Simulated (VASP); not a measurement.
# W2O (R-3m) in VASP: single point with PBE

Aim: the single point of W2O with PBE.

Program: VASP 6.6.1. These are calculated values, not measurements. Logs are shortened: lines on timing, memory, paths and dates and some standing lists are left out, and cuts for length are marked.

**1. The cell of the first run**

It takes space group R-3m (No. 166, trigonal). Conventional cell: a = 2.982 Å, b = 2.982 Å, c = 15.048 Å, α = 90.00°, β = 90.00°, γ = 120.00°. Within 3.0 Å of W (site symmetry 3m) lie 3 O at 2.30 Å and 9 W at 2.61 to 2.98 Å. Within 3.0 Å of O (site symmetry -3m) lie 6 W at 2.30 Å and 6 O at 2.98 Å.

**2. Single point, PBE**

File INCAR:

```
SYSTEM = W2O
ALGO = Normal
EDIFF = 1E-7
ENCUT = 520
GGA = PE
ISIF = 2
ISMEAR = 0
LASPH = .True.
LCHARG = .False.
LREAL = .False.
LWAVE = .False.
NBANDS = 24
NELM = 100
PREC = Accurate
SIGMA = 0.1
```

File KPOINTS:

```
k-points
0
Gamma
  18 18 18
  0 0 0
```

File POSCAR:

```
W2O
1.0
    1.4911095368      0.8608924925      5.0160333410
   -1.4911095368      0.8608924925      5.0160333410
    0.0000000000     -1.7217849849      5.0160333410
W O
2 1
Direct
    0.7681774542      0.7681774542      0.7681774542
    0.2318225458      0.2318225458      0.2318225458
    0.0000000000      0.0000000000      0.0000000000
```

Potentials or basis: VASP PAW PBE potentials, release 64 (W_sv, O).

Run with:

```bash
cat potpaw_PBE.64/W_sv/POTCAR potpaw_PBE.64/O/POTCAR > POTCAR
mpirun -np 1 vasp_std > vasp.out
```

OUTCAR:

```text
SYSTEM = W2O
   EDIFF = 1E-7
   ENCUT = 520
   GGA = PE
   ISIF = 2
   ISMEAR = 0
   LASPH = .True.
   LREAL = .False.
   NELM = 100
   PREC = Accurate

 ion  position               nearest neighbor table
   1  0.768  0.768  0.768-   3 2.30   3 2.30   3 2.30   2 2.61   2 2.61   2 2.61
   2  0.232  0.232  0.232-   3 2.30   3 2.30   3 2.30   1 2.61   1 2.61   1 2.61
   3  0.000  0.000  0.000-   1 2.30   2 2.30   1 2.30   1 2.30   2 2.30   2 2.30

  LATTYP: Found a trigonal (rhomboedric) cell.
 ALAT       =     5.3033134937
 COS(alpha) =     0.8418917649

  Lattice vectors:

 A1 = (   1.4911095368,   0.8608924925,   5.0160333410)
 A2 = (  -1.4911095368,   0.8608924925,   5.0160333410)
 A3 = (   0.0000000000,  -1.7217849849,   5.0160333410)

Analysis of symmetry for initial positions (statically):
=====================================================================
 Subroutine PRICEL returns:
 Original cell was already a primitive cell.

 Routine SETGRP: Setting up the symmetry group for a
 trigonal (rhombohedral) supercell.

 Subroutine GETGRP returns: Found 12 space group operations
 (whereof 12 operations were pure point group operations)
 out of a pool of 12 trial point group operations.

The static configuration has the point symmetry D_3d.

Analysis of symmetry for dynamics (positions and initial velocities):
=====================================================================
 Subroutine PRICEL returns:
 Original cell was already a primitive cell.

 Routine SETGRP: Setting up the symmetry group for a
 trigonal (rhombohedral) supercell.

 Subroutine GETGRP returns: Found 12 space group operations
 (whereof 12 operations were pure point group operations)
 out of a pool of 12 trial point group operations.

The dynamic configuration has the point symmetry D_3d.

 Subroutine INISYM returns: Found 12 space group operations
 (whereof 12 operations are pure point group operations),
 and found     1 'primitive' translations

----------------------------------------------------------------------------------------

                                     Primitive cell

  volume of cell :      38.6340

  direct lattice vectors                    reciprocal lattice vectors
     1.491109537  0.860892492  5.016033341     0.335320771  0.193597538  0.066453572
    -1.491109537  0.860892492  5.016033341    -0.335320771  0.193597538  0.066453572
[... 78 lines left out ...]
   PREC   = accura    normal or accurate (medium, high low for compatibility)
   ISTART =      0    job   : 0-new  1-cont  2-samecut
   ICHARG =      2    charge: 1-file 2-atom 10-const
   ISPIN  =      1    spin polarized calculation?
   LNONCOLLINEAR =      F non collinear calculations
   LSORBIT =      F    spin-orbit coupling
   LASPH  =      T    aspherical Exc in radial PAW
   ENCUT  =  520.0 eV  38.22 Ry    6.18 a.u.   9.86  9.86  9.86*2*pi/ulx,y,z
   NELM   =    100;   NELMIN=  2; NELMDL= -5     # of ELM steps
   EDIFF  = 0.1E-06   stopping-criterion for ELM
   LREAL  =      F    real-space projection
   EDIFFG = 0.1E-05   stopping-criterion for IOM
   NSW    =      0    number of steps for IOM
   IBRION =     -1    ionic relax: 0-MD 1-quasi-New 2-CG
   NFREE  =      0    steps in history (QN), initial steepest desc. (CG)
   ISIF   =      2    stress and relaxation
   ISYM   =      2    0-nonsym 1-usesym 2-fastsym
   POTIM  = 0.5000    time-step for ionic-motion
   TEBEG  =    0.0;   TEEND  =   0.0 temperature during run
   PSTRESS=    0.0 pullay stress
   NELECT =      34.0000    total number of electrons
   NUPDOWN=      -1.0000    fix difference up-down
   EMIN   =  10.00;   EMAX   =-10.00  energy-range for DOS
   EFERMI =   0.00;   METHOD = LEGACY
   ISMEAR =     0;   SIGMA  =   0.10  broadening in eV -4-tet -1-fermi 0-gaus
   EFERMI_NEDOS =   21; number of points for ismear=-14 and -15
   IALGO  =     38    algorithm
   IMIX   =      4    mixing-type and parameters
     AMIX     =   0.40;   BMIX     =  1.00
     AMIX_MAG =   1.60;   BMIX_MAG =  1.00
  volume/ion in A,a.u.               =      12.88        86.91
  Fermi-wavevector in a.u.,A,eV,Ry     =   1.568837  2.964672 33.487323  2.461249
  Thomas-Fermi vector in A             =   2.670809
   LORBIT       =      0    0 simple, 1 ext, 2 COOP (PROOUT), +10 PAW based schemes
   GGA     = PE    functional components
   LHFCALC =     F    Hartree Fock is set to
   AEXX    =    0.0000 exact exchange contribution
   IVDW    =     0    specifies the selected vdW correction
   LEPSILON=     F    determine dielectric tensor
   LRPA    =     F    only Hartree local field effects (RPA)
 non-spin polarized calculation
 Gauss-broadening in eV      SIGMA  =   0.10
  energy-cutoff  :      520.00
  volume of cell :       38.63
 maximum number of plane-waves:      1069
   NGX = 19   NGY = 19   NGZ = 19

 number of electron      34.0000001 magnetization

 Free energy of the ion-electron system (eV)
  ---------------------------------------------------
  ext. energy  EPLUGINS =         0.00000000
  ---------------------------------------------------
  free energy    TOTEN  =       -31.86806156 eV

  energy without entropy =      -31.86183762  energy(sigma->0) =      -31.86494959

 E-fermi :  10.7790     XC(G=0): -13.3367

 val. band max:       10.7673687343   @ k =  -0.0556   0.0556   0.0556
 cond. band min:      10.7793073036   @ k =  -0.4444  -0.4444   0.1111
 fundamental gap:      0.0119385693
 Fermi energy:        10.7789866036

 k-point     1 :       0.0000    0.0000    0.0000
  band No.  band energies     occupation
      1     -63.4427      2.00000
      2     -63.2839      2.00000
      3     -28.2420      2.00000
      4     -27.4316      2.00000
      5     -27.4316      2.00000
      6     -27.1705      2.00000
[... 637 lines left out ...]
     23      15.4059      0.00000
     24      18.5929      0.00000

 [... further k-points ...]
[... 5 lines left out ...]
  --------------------------------------------------------------------------------------
  -------------------------------------------------------------------------------------
  Total        0.1983202      0.1983202      0.2558084      0.0000000      0.0000000      0.0000000
  in kB        8.2244616      8.2244616     10.6085320      0.0000000      0.0000000      0.0000000
  external PRESSURE =       9.0191517 kB  Pullay stress =       0.0000000 kB

 VOLUME and BASIS-vectors are now :
 -----------------------------------------------------------------------------
  energy-cutoff  :      520.00
  volume of cell :       38.63
      direct lattice vectors                 reciprocal lattice vectors
     1.491109537  0.860892492  5.016033341     0.335320771  0.193597538  0.066453572
    -1.491109537  0.860892492  5.016033341    -0.335320771  0.193597538  0.066453572
     0.000000000 -1.721784985  5.016033341     0.000000000 -0.387195075  0.066453572

 POSITION                                       TOTAL-FORCE (eV/Angst)
 -----------------------------------------------------------------------------------
      0.00000      0.00000     11.55961         0.000000      0.000000      0.034546
      0.00000      0.00000      3.48849         0.000000     -0.000000     -0.034546
      0.00000      0.00000      0.00000         0.000000      0.000000      0.000000
 -----------------------------------------------------------------------------------
    total drift:                                0.000000      0.000000     -0.000000

  FREE ENERGIE OF THE ION-ELECTRON SYSTEM (eV)
  ---------------------------------------------------
  free  energy   TOTEN  =       -31.8680615581 eV

  energy  without entropy=      -31.8618376184  energy(sigma->0) =      -31.86494959
```

OSZICAR:

```text
N       E                     dE             d eps       ncg     rms          rms(c)
DAV:   1     0.356141359054E+03    0.35614E+03   -0.19952E+04 27904   0.164E+03
DAV:   2    -0.200591430461E+02   -0.37620E+03   -0.36319E+03 32264   0.487E+02
DAV:   3    -0.343953506007E+02   -0.14336E+02   -0.14036E+02 32680   0.955E+01
DAV:   4    -0.345442315797E+02   -0.14888E+00   -0.14880E+00 29288   0.105E+01
DAV:   5    -0.345458109287E+02   -0.15793E-02   -0.15793E-02 31824   0.108E+00    0.296E+01
DAV:   6    -0.322387711151E+02    0.23070E+01   -0.69791E+00 30768   0.221E+01    0.117E+01
DAV:   7    -0.319478835062E+02    0.29089E+00   -0.16976E+00 31184   0.104E+01    0.425E+00
DAV:   8    -0.318699795223E+02    0.77904E-01   -0.23745E-01 31816   0.438E+00    0.720E-01
DAV:   9    -0.318683916397E+02    0.15879E-02   -0.27222E-02 32592   0.171E+00    0.304E-01
DAV:  10    -0.318680726631E+02    0.31898E-03   -0.35165E-03 30672   0.556E-01    0.834E-02
DAV:  11    -0.318680662802E+02    0.63830E-05   -0.47703E-04 31384   0.243E-01    0.246E-02
DAV:  12    -0.318680630427E+02    0.32374E-05   -0.44704E-05 35040   0.734E-02    0.735E-03
DAV:  13    -0.318680618309E+02    0.12118E-05   -0.47128E-06 31296   0.188E-02    0.306E-03
DAV:  14    -0.318680616734E+02    0.15754E-06   -0.12417E-06 32360   0.122E-02    0.767E-04
DAV:  15    -0.318680615179E+02    0.15545E-06   -0.10604E-07 17896   0.280E-03    0.371E-04
DAV:  16    -0.318680615581E+02   -0.40220E-07   -0.84204E-09 14080   0.945E-04
   1 F= -.31868062E+02 E0= -.31864950E+02  d E =-.622394E-02
```

It took 11 min on 1 thread of Intel Xeon 6975P-C (Granite Rapids), shared host; peak memory 0.6 GiB.

Results:

* Free energy: -31.8681 eV
* Pressure: 0.9 GPa
* Largest force: 0.035 eV/Å
* Band gap on the k mesh: zero (bands 17 and 18 overlap by 1.85 eV)

Forces in eV/Å, atoms in the order of the input:
```
W    0.000  0.000  0.035
W    0.000  0.000 -0.035
O    0.000  0.000  0.000
```

Stress tensor (GPa, compression positive):
```
0.82 0.00 0.00
0.00 0.82 0.00
0.00 0.00 1.06
```

Caveat: spin-orbit coupling is left out, which moves the levels of the heavy elements.
